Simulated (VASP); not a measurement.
# Os (R-3m) in VASP: notebook

The runs below take Os through single point, relaxation of cell and atoms, with PBE.

Program: VASP 6.6.1. These are calculated values, not measurements. Logs are shortened: lines on timing, memory, paths and dates and some standing lists are left out, and cuts for length are marked.

### Step 1. The cell of the first run

It takes space group R-3m (No. 166, trigonal). Conventional cell: a = 2.748 Å, b = 2.748 Å, c = 19.689 Å, α = 90.00°, β = 90.00°, γ = 120.00°. Within 3.6 Å of Os (site symmetry -3m) lie 12 Os at 2.73 to 2.75 Å. Within 3.5 Å of Os (site symmetry 3m) lie 12 Os at 2.65 to 2.75 Å.

### Step 2. Single point, PBE

INCAR reads:

```
SYSTEM = Os
PREC = Accurate
ENCUT = 520
EDIFF = 1E-7
ISMEAR = 0
SIGMA = 0.1
LREAL = .FALSE.
LASPH = .TRUE.
NELM = 100
ALGO = Normal
ISIF = 2
LWAVE = .FALSE.
LCHARG = .FALSE.
GGA = PE
NBANDS = 19
```

KPOINTS reads:

```
Automatic mesh
0
G
  21 21 21
  0 0 0
```

POSCAR reads:

```
Os
1.0
    1.3741192067      0.7933480939      6.5628718078
   -1.3741192067      0.7933480939      6.5628718078
    0.0000000000     -1.5866961877      6.5628718078
Os
3
Direct
    0.0000000000      0.0000000000      0.0000000000
    0.2206953760      0.2206953760      0.2206953760
    0.7793046240      0.7793046240      0.7793046240
```

Potentials or basis: VASP PAW PBE potentials, release 64 (Os).

Launch:

```
> cat potpaw_PBE.64/Os/POTCAR > POTCAR
> mpirun -np 1 vasp_std > vasp.out
```

OUTCAR:

```text
SYSTEM = Os
   PREC = Accurate
   ENCUT = 520
   EDIFF = 1E-7
   ISMEAR = 0
   LREAL = .FALSE.
   LASPH = .TRUE.
   NELM = 100
   ISIF = 2
   GGA = PE

 ion  position               nearest neighbor table
   1  0.000  0.000  0.000-   3 2.73   2 2.73   3 2.73   3 2.73   2 2.73   2 2.73
   2  0.221  0.221  0.221-   3 2.65   3 2.65   3 2.65   1 2.73   1 2.73   1 2.73
   3  0.779  0.779  0.779-   2 2.65   2 2.65   2 2.65   1 2.73   1 2.73   1 2.73

  LATTYP: Found a trigonal (rhomboedric) cell.
 ALAT       =     6.7519546176
 COS(alpha) =     0.9171638728

  Lattice vectors:

 A1 = (   1.3741192067,   0.7933480939,   6.5628718078)
 A2 = (  -1.3741192067,   0.7933480939,   6.5628718078)
 A3 = (   0.0000000000,  -1.5866961877,   6.5628718078)

Analysis of symmetry for initial positions (statically):
=====================================================================
 Subroutine PRICEL returns:
 Original cell was already a primitive cell.

 Routine SETGRP: Setting up the symmetry group for a
 trigonal (rhombohedral) supercell.

 Subroutine GETGRP returns: Found 12 space group operations
 (whereof 12 operations were pure point group operations)
 out of a pool of 12 trial point group operations.

The static configuration has the point symmetry D_3d.

Analysis of symmetry for dynamics (positions and initial velocities):
=====================================================================
 Subroutine PRICEL returns:
 Original cell was already a primitive cell.

 Routine SETGRP: Setting up the symmetry group for a
 trigonal (rhombohedral) supercell.

 Subroutine GETGRP returns: Found 12 space group operations
 (whereof 12 operations were pure point group operations)
 out of a pool of 12 trial point group operations.

The dynamic configuration has the point symmetry D_3d.

 Subroutine INISYM returns: Found 12 space group operations
 (whereof 12 operations are pure point group operations),
 and found     1 'primitive' translations

----------------------------------------------------------------------------------------

                                     Primitive cell

  volume of cell :      42.9273

  direct lattice vectors                    reciprocal lattice vectors
     1.374119207  0.793348094  6.562871808     0.363869450  0.210080125  0.050790773
    -1.374119207  0.793348094  6.562871808    -0.363869450  0.210080125  0.050790773
     0.000000000 -1.586696188  6.562871808     0.000000000 -0.420160250  0.050790773

  length of vectors
     6.751954618  6.751954618  6.751954618     0.423219019  0.423219019  0.423219019

  position of ions in fractional coordinates (direct lattice)
     0.000000000  0.000000000  0.000000000
     0.220695376  0.220695376  0.220695376
     0.779304624  0.779304624  0.779304624

  ion indices of the primitive-cell ions
   primitive index   ion index
                 1           1
                 2           2
                 3           3

----------------------------------------------------------------------------------------

 KPOINTS: Automatic mesh

Automatic generation of k-mesh.
 Grid dimensions read from file:
 generate k-points for:   21   21   21

 Generating k-lattice:

  Cartesian coordinates                     Fractional coordinates (reciprocal lattice)
     0.017327117  0.010003815  0.002418608     0.047619048  0.000000000 -0.000000000
    -0.017327117  0.010003815  0.002418608     0.000000000  0.047619048 -0.000000000
     0.000000000 -0.020007631  0.002418608     0.000000000  0.000000000  0.047619048

  Length of vectors
     0.020153287  0.020153287  0.020153287

  Shift w.r.t. Gamma in fractional coordinates (k-lattice)
     0.000000000  0.000000000  0.000000000

 Subroutine IBZKPT returns following result:
 ===========================================

 Found    891 irreducible k-points:

 Following reciprocal coordinates:
            Coordinates               Weight
  0.000000  0.000000  0.000000      1.000000
  0.047619 -0.000000 -0.000000      6.000000
  0.095238  0.000000 -0.000000      6.000000
  0.142857  0.000000  0.000000      6.000000
  0.190476  0.000000 -0.000000      6.000000
  0.238095 -0.000000  0.000000      6.000000
[... 16 lines left out ...]
 -0.428571  0.047619  0.000000     12.000000
 -0.380952  0.047619  0.000000     12.000000
 [... further k-points ...]
   k-points           NKPTS =    891   k-points in BZ     NKDIM =    891   number of bands    NBANDS=     19
   number of dos      NEDOS =    301   number of ions     NIONS =      3
   total plane-waves  NPLWV = 125000
   dimension x,y,z NGX =    50 NGY =   50 NGZ =   50
   dimension x,y,z NGXF=   100 NGYF=  100 NGZF=  100
   ions per type =               3
   NGX,Y,Z   is equivalent  to a cutoff of  12.31, 12.31, 12.31 a.u.
   NGXF,Y,Z  is equivalent  to a cutoff of  24.62, 24.62, 24.62 a.u.
 SYSTEM =  Os
   PREC   = accura    normal or accurate (medium, high low for compatibility)
   ISTART =      0    job   : 0-new  1-cont  2-samecut
   ICHARG =      2    charge: 1-file 2-atom 10-const
   ISPIN  =      1    spin polarized calculation?
   LNONCOLLINEAR =      F non collinear calculations
   LSORBIT =      F    spin-orbit coupling
   LASPH  =      T    aspherical Exc in radial PAW
   ENCUT  =  520.0 eV  38.22 Ry    6.18 a.u.  12.55 12.55 12.55*2*pi/ulx,y,z
   NELM   =    100;   NELMIN=  2; NELMDL= -5     # of ELM steps
   EDIFF  = 0.1E-06   stopping-criterion for ELM
   LREAL  =      F    real-space projection
   EDIFFG = 0.1E-05   stopping-criterion for IOM
   NSW    =      0    number of steps for IOM
   IBRION =     -1    ionic relax: 0-MD 1-quasi-New 2-CG
   NFREE  =      0    steps in history (QN), initial steepest desc. (CG)
   ISIF   =      2    stress and relaxation
   ISYM   =      2    0-nonsym 1-usesym 2-fastsym
   POTIM  = 0.5000    time-step for ionic-motion
   TEBEG  =    0.0;   TEEND  =   0.0 temperature during run
   PSTRESS=    0.0 pullay stress
   NELECT =      24.0000    total number of electrons
   NUPDOWN=      -1.0000    fix difference up-down
   EMIN   =  10.00;   EMAX   =-10.00  energy-range for DOS
   EFERMI =   0.00;   METHOD = LEGACY
   ISMEAR =     0;   SIGMA  =   0.10  broadening in eV -4-tet -1-fermi 0-gaus
   EFERMI_NEDOS =   21; number of points for ismear=-14 and -15
   IALGO  =     38    algorithm
   IMIX   =      4    mixing-type and parameters
     AMIX     =   0.40;   BMIX     =  1.00
     AMIX_MAG =   1.60;   BMIX_MAG =  1.00
  volume/ion in A,a.u.               =      14.31        96.56
  Fermi-wavevector in a.u.,A,eV,Ry     =   1.348655  2.548588 24.747224  1.818870
  Thomas-Fermi vector in A             =   2.476306
   LORBIT       =      0    0 simple, 1 ext, 2 COOP (PROOUT), +10 PAW based schemes
   GGA     = PE    functional components
   LHFCALC =     F    Hartree Fock is set to
   AEXX    =    0.0000 exact exchange contribution
   IVDW    =     0    specifies the selected vdW correction
   LEPSILON=     F    determine dielectric tensor
   LRPA    =     F    only Hartree local field effects (RPA)
 non-spin polarized calculation
 Gauss-broadening in eV      SIGMA  =   0.10
  energy-cutoff  :      520.00
  volume of cell :       42.93
 maximum number of plane-waves:      1171
   NGX = 25   NGY = 25   NGZ = 25

 number of electron      24.0000001 magnetization

 Free energy of the ion-electron system (eV)
  ---------------------------------------------------
  ext. energy  EPLUGINS =         0.00000000
  ---------------------------------------------------
  free energy    TOTEN  =       -33.61739162 eV

  energy without entropy =      -33.60765017  energy(sigma->0) =      -33.61252089

 E-fermi :   9.1929     XC(G=0): -13.9261

 val. band max:        9.1924222516   @ k =   0.4762   0.4286   0.2857
 cond. band min:       9.1945851104   @ k =   0.4286   0.3810   0.2857
 fundamental gap:      0.0021628588
 Fermi energy:         9.1929085187

 k-point     1 :       0.0000    0.0000    0.0000
  band No.  band energies     occupation
      1      -1.6135      2.00000
      2       1.3991      2.00000
      3       1.5038      2.00000
      4       5.9105      2.00000
      5       5.9105      2.00000
      6       6.1363      2.00000
[... 11 lines left out ...]
     18      10.6065      0.00000
     19      21.8909      0.00000

 k-point     2 :       0.0476   -0.0000   -0.0000
  band No.  band energies     occupation
      1      -1.5215      2.00000
      2       1.4827      2.00000
      3       1.5972      2.00000
      4       5.7232      2.00000
      5       5.8520      2.00000
      6       5.9727      2.00000
[... 11 lines left out ...]
     18      10.7351      0.00000
     19      21.8415      0.00000

 k-point     3 :       0.0952    0.0000   -0.0000
  band No.  band energies     occupation
      1      -1.2511      2.00000
      2       1.7236      2.00000
      3       1.8664      2.00000
      4       5.2681      2.00000
      5       5.4402      2.00000
      6       5.9098      2.00000
[... 11 lines left out ...]
     18      11.1557      0.00000
     19      21.6778      0.00000

 k-point     4 :       0.1429    0.0000    0.0000
  band No.  band energies     occupation
      1      -0.8201      2.00000
      2       2.0827      2.00000
      3       2.2740      2.00000
      4       4.7490      2.00000
      5       4.9917      2.00000
      6       5.6054      2.00000
[... 407 lines left out ...]
     18      14.2314      0.00000
     19      17.8542      0.00000

 k-point    23 :      -0.4286    0.0476    0.0000
  band No.  band energies     occupation
      1       1.6461      2.00000
      2       2.3784      2.00000
      3       2.5259      2.00000
      4       3.2434      2.00000
      5       3.4534      2.00000
      6       5.7036      2.00000
[... 11 lines left out ...]
     18      14.7280      0.00000
     19      17.3130      0.00000

 k-point    24 :      -0.3810    0.0476    0.0000
  band No.  band energies     occupation
      1       1.6906      2.00000
      2       2.4362      2.00000
      3       2.5988      2.00000
      4       3.3606      2.00000
      5       3.5056      2.00000
      6       5.7840      2.00000
[... 11 lines left out ...]
     18      14.8035      0.00000
     19      17.6484      0.00000

 [... further k-points ...]

------------------------ aborting loop because EDIFF is reached ----------------------------------------

  FORCE on cell =-STRESS in cart. coord.  units (eV):
  Direction    XX          YY          ZZ          XY          YZ          ZX
  --------------------------------------------------------------------------------------
  -------------------------------------------------------------------------------------
  Total       -0.0366659     -0.0366659     -0.0579645      0.0000000     -0.0000000      0.0000000
  in kB       -1.3684830     -1.3684830     -2.1634141      0.0000000     -0.0000000      0.0000000
  external PRESSURE =      -1.6334600 kB  Pullay stress =       0.0000000 kB

 VOLUME and BASIS-vectors are now :
 -----------------------------------------------------------------------------
  energy-cutoff  :      520.00
  volume of cell :       42.93
      direct lattice vectors                 reciprocal lattice vectors
     1.374119207  0.793348094  6.562871808     0.363869450  0.210080125  0.050790773
    -1.374119207  0.793348094  6.562871808    -0.363869450  0.210080125  0.050790773
     0.000000000 -1.586696188  6.562871808     0.000000000 -0.420160250  0.050790773

 POSITION                                       TOTAL-FORCE (eV/Angst)
 -----------------------------------------------------------------------------------
      0.00000      0.00000      0.00000         0.000000     -0.000000      0.000000
      0.00000      0.00000      4.34519        -0.000000     -0.000000     -0.005153
      0.00000      0.00000     15.34343        -0.000000      0.000000      0.005153
 -----------------------------------------------------------------------------------
    total drift:                                0.000000     -0.000000      0.000000

  FREE ENERGIE OF THE ION-ELECTRON SYSTEM (eV)
  ---------------------------------------------------
  free  energy   TOTEN  =       -33.6173916155 eV

  energy  without entropy=      -33.6076501680  energy(sigma->0) =      -33.61252089
```

Wall time 36 min (1 thread of Intel Xeon Platinum 8559C (Emerald Rapids), shared host); peak memory 0.81 GiB.

What came out:

* Free energy: -33.6174 eV
* Pressure: -0.2 GPa
* Largest force: 0.005 eV/Å
* Band gap on the k mesh: zero (bands 12 and 13 overlap by 3.72 eV)

Forces on the atoms (eV/Å):
```
Os   0.000  0.000  0.000
Os   0.000  0.000 -0.005
Os   0.000  0.000  0.005
```

Caveat: spin-orbit coupling is left out, which moves the levels of the heavy elements.

### Step 3. Single point, PBE

This run uses another cell than the first one, of 16.41 Å³/atom.

INCAR reads:

```
SYSTEM = Os
ALGO = Normal ; EDIFF = 1E-6
ENCUT = 520 ; GGA = PE
ISIF = 2 ; ISMEAR = 0
LASPH = .True. ; LCHARG = .True.
LELF = .True. ; LREAL = .False.
LVHAR = .True. ; LWAVE = .False.
NBANDS = 19 ; NELM = 100
PREC = Accurate ; SIGMA = 0.1
```

KPOINTS reads:

```
k-points
0
Gamma
  9 9 9
  0 0 0
```

POSCAR reads:

```
Os
1.0
    1.4327910480      0.8272222972      6.9245892307
   -1.4327910480      0.8272222972      6.9245892307
    0.0000000000     -1.6544445945      6.9245892307
Os
3
Direct
    0.0000000000      0.0000000000      0.0000000000
    0.2222200000      0.2222200000      0.2222200000
    0.7777800000      0.7777800000      0.7777800000
```

Potentials or basis: VASP PAW PBE potentials, release 64 (Os).

Launch:

```
> cat potpaw_PBE.64/Os/POTCAR > POTCAR
> mpirun -np 1 vasp_std > vasp.out
```

Run time: 4.6 min. Hardware: 1 thread of Intel Xeon Platinum 8559C (Emerald Rapids), shared host; peak memory 0.41 GiB.

Results (log left out):

```yaml
Free_energy: -32.6899 eV
Pressure: -39.5 GPa
Largest_force: 0.618 eV/Å
Band_gap_on_the_k_mesh: zero (bands 12 and 13 overlap by 2.71 eV)
```

Forces on the atoms (eV/Å):
```
Os   0.000  0.000  0.000
Os   0.000  0.000 -0.618
Os   0.000  0.000  0.618
```

Stress tensor (GPa, compression positive):
```
-37.38   0.00   0.00
  0.00 -37.38   0.00
  0.00   0.00 -43.66
```

Levels at points of the mesh, in eV from the Fermi level:
| k point | band 9 | band 10 | band 11 | band 12 | band 13 | band 14 | band 15 | band 16 |
| --- | --- | --- | --- | --- | --- | --- | --- | --- |
| (0.00, 0.00, 0.00) | -2.44 | -2.44 | -2.14 | -2.14 | -0.84 | -0.84 | 0.66 | 0.66 |

Caveat: the stress differs along the axes, from -44 to -37 GPa; spin-orbit coupling is left out, which moves the levels of the heavy elements.

(Part 1 of 2 ends here.)

The gap in the log of VASP goes by the Fermi energy; the results here count the filled bands.